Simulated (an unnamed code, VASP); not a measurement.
TiAl3 in VASP and in the unnamed code

Contents of POSCAR:

```
TiAl3
1.0
    2.8116683263     -0.0196588470     -0.0186566057
   -0.0324080002      4.6421640465     -0.0100864170
   -0.0321977504     -0.0105593121      4.9349421324
Ti Al
1 3
Direct
   -0.0267402667      0.4885473599      0.1760357973
    0.5033607929      0.5236931408      0.6745434641
    0.4735485346      0.0418715234      0.3082792194
    0.0048113747     -0.0030813399      0.8463180768
```

File INCAR.step1:

```
ALGO     = Normal         # electronic algorithm
EDIFF    = 1E-4           # SCF threshold, eV
ENCUT    = 520            # plane-wave cutoff, eV
GGA      = PE             # functional
ISMEAR   = 0              # smearing method
LASPH    = T              # aspherical terms in the spheres
LCHARG   = F              # write CHGCAR
LREAL    = F              # projectors in reciprocal space
LWAVE    = T              # write WAVECAR
NBANDS   = 18             # bands
NELM     = 100            # most SCF steps
PREC     = Accurate       # precision mode
SIGMA    = 0.1            # smearing width, eV
```

INCAR.step2

```
ALGO     = Normal         # electronic algorithm
EDIFF    = 1E-7           # SCF threshold, eV
ENCUT    = 520            # plane-wave cutoff, eV
ISIF     = 2              # what is computed and relaxed
ISMEAR   = 0              # smearing method
ISTART   = 1            
LASPH    = T              # aspherical terms in the spheres
LCHARG   = T              # write CHGCAR
LELF     = T              # ELF
LMIXTAU  = T            
LREAL    = F              # projectors in reciprocal space
LVHAR    = T            
LWAVE    = F              # write WAVECAR
METAGGA  = R2SCAN         # meta-GGA
NBANDS   = 18             # bands
NELM     = 100            # most SCF steps
PREC     = Accurate       # precision mode
SIGMA    = 0.1            # smearing width, eV
```

KPOINTS

```
k-points
0
Gamma
  2 2 2
```

Input for the unnamed code:

```yaml
crystal:
  lattice:
    - [2.8116683263, -0.019658847, -0.0186566057]
    - [-0.0324080002, 4.6421640465, -0.010086417]
    - [-0.0321977504, -0.0105593121, 4.9349421324]
  atoms:
    - { symbol: Ti, position: [-0.0267402667, 0.4885473599, 0.1760357973] }
    - { symbol: Al, position: [0.5033607929, 0.5236931408, 0.6745434641] }
    - { symbol: Al, position: [0.4735485346, 0.0418715234, 0.3082792194] }
    - { symbol: Al, position: [0.0048113747, -0.0030813399, 0.8463180768] }
basis:
  ecutwfc: 500
kpoints:
  mp_grid: { grid: [2, 2, 2] }
hamiltonian:
  xc: r2scan
scf:
  occupations: { method: gaussian, width: 0.1 }
output:
  forces: true
  stress: true
  eigenvalues: true
```

Change from the starting cell: kmesh displaced: [2, 2, 2] Gamma-centred.

Alike in both runs: task single point; functional r2SCAN; k mesh 2 × 2 × 2; occupations gaussian, width 0.1 eV; no spin polarisation.

|  | VASP | unnamed code |
| --- | --- | --- |
| version | VASP 6.6.1 | unnamed code |
| potentials or method | VASP PAW PBE potentials, release 64 (Ti_sv, Al) | scalar-relativistic, plane waves, PAW |
| plane-wave cutoff (eV) | 520 | 500 |
| valence electrons in the cell | 21 | 21 |

|  | VASP | unnamed code | unnamed code less VASP |
| --- | --- | --- | --- |
| gap on the k mesh at the Fermi level (eV) | none | none | - |
| pressure (GPa) | -0.4 | -0.3 | +0.10 |
| traceless stress, the component that is largest in VASP (GPa) | 1.74 | 1.74 | -0.001 |
| rms of the force components (eV/Å) | 0.863 | 0.859 | -0.0043 |

VASP's potentials were made for PBE, not for r2SCAN. Atom by atom the forces differ by 0.005 eV/Å (rms over components). A gap of «none» marks a metal or a gap that the smearing closes. With one functional, cell and mesh, what is left measures potentials, basis and numerics.

The k mesh is coarse, so the values compare programs but aren't converged.

How long it took:

- unnamed code: 8 s of wall time on 1 thread of an Intel Xeon at 2.5 GHz (Skylake/Cascade Lake), started by `dft run input.yaml --threads 1 --pin off --max-ram 2560MiB --backend cpu --events-out ev --progress --plain --runs-dir out`.

Each time is that of a single run on a shared host, so it is rough. A time includes anything else that the run computed. The unnamed code was a development build.
